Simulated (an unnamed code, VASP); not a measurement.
## SnSe2 in VASP and in the unnamed code

```
CELL_PARAMETERS angstrom
3.95025 0.00000 0.00000
-1.97512 3.42102 0.00000
0.00000 0.00000 30.06503
ATOMIC_POSITIONS crystal
Sn 0.00000 0.00000 0.29935
Se 0.33333 0.66667 0.35042
Se 0.66667 0.33333 0.24828
```

Change from the starting cell: hydrostatic strain +3.0%.

Alike in both runs: task single point; functional r2SCAN; k mesh 12 × 12 × 1; occupations fermi-dirac, width 0.02 eV; non-collinear spin, spin-orbit coupling.

|  | VASP | unnamed code |
| --- | --- | --- |
| version | VASP 6.6.1 | unnamed code |
| potentials or method | VASP PAW PBE potentials, release 64 (Sn_d, Se) | plane waves, PAW |
| plane-wave cutoff (eV) | 440 | 500 |
| valence electrons in the cell | 26 | 46 |

```csv
,VASP,unnamed code,unnamed code less VASP
rms of the force components (eV/Å),0.010,0.004,-0.0059
```

VASP's potentials were made for PBE, not for r2SCAN. Atom by atom the forces differ by 0.006 eV/Å (rms over components). VASP's potentials hold 26 valence electrons a cell and the unnamed code's 46, so a difference there can come from the potentials and not from the codes.

Time and hardware:

|  | VASP | unnamed code |
| --- | --- | --- |
| wall time | not given | 22 s |
| run on | 4 cores (one MPI rank each) | 2 threads |
| processor | Intel Xeon Platinum 8488C (Sapphire Rapids) | AMD EPYC 7R13 (Zen 3) |
| GPUs | none | 1 NVIDIA H100 GPU |
| launch command | `mpirun -np 4 vasp_ncl > vasp.out` | not recorded |

Each run was timed once on a shared host, so it is rough. A run may also have computed things that aren't shown. The unnamed code was a development build.
